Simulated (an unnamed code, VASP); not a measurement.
**Two plane-wave programs on HfN**

```
Hf N
1.0
     0.00000    2.18123    2.45773
     2.73422    0.00000    2.45773
     2.73422    2.18123    0.00000
Hf N
1 1
Direct
  0.00000 0.00000 0.00000
  0.75000 0.75000 0.75000
```

Change from the starting cell: strain +0.1125 x Voigt [1, -1, 0, 0, 0, 0], atoms carried along.

Alike in both runs: task single point; functional PBE; k mesh 22 × 22 × 22; occupations gaussian, width 0.15 eV; no spin polarisation.

|  | VASP | unnamed code |
| --- | --- | --- |
| version | VASP 6.6.1 | unnamed code |
| potentials or method | VASP PAW PBE potentials, release 64 (Hf_pv, N) | scalar-relativistic, plane waves, PAW |
| plane-wave cutoff (eV) | 600 | 420 |
| valence electrons in the cell | 15 | 31 |

|  | VASP | unnamed code | unnamed code less VASP |
| --- | --- | --- | --- |
| gap on the k mesh at the Fermi level (eV) | none | none | - |
| pressure (GPa) | -0.8 | 0.4 | +1.20 |
| traceless stress, the component that is largest in VASP (GPa) | -15.56 | -15.42 | +0.133 |

A gap of «none» marks a metal or a gap that the smearing closes. The functional is the same, so the differences come from potentials, cutoffs and numerics. VASP's potentials hold 15 valence electrons a cell and the unnamed code's 31, so a difference there can come from the potentials and not from the codes.

Neither program's run includes spin-orbit coupling.

Time and hardware:

|  | VASP | unnamed code |
| --- | --- | --- |
| wall time | not given | 71 s |
| run on | 1 core | 1 thread |
| processor | virtual AMD Turin | Arm Neoverse V2 |
| launch command | `mpirun -np 1 vasp_std > vasp.out` | `dft run input.yaml --threads 1 --pin off --max-ram 2560MiB --backend cpu --events-out ev --progress --plain --runs-dir out` |

Each time is that of a single run on a shared host, so it is rough. A run may also have computed things that aren't shown. The unnamed code was a development build. These times show the scale of the cost.
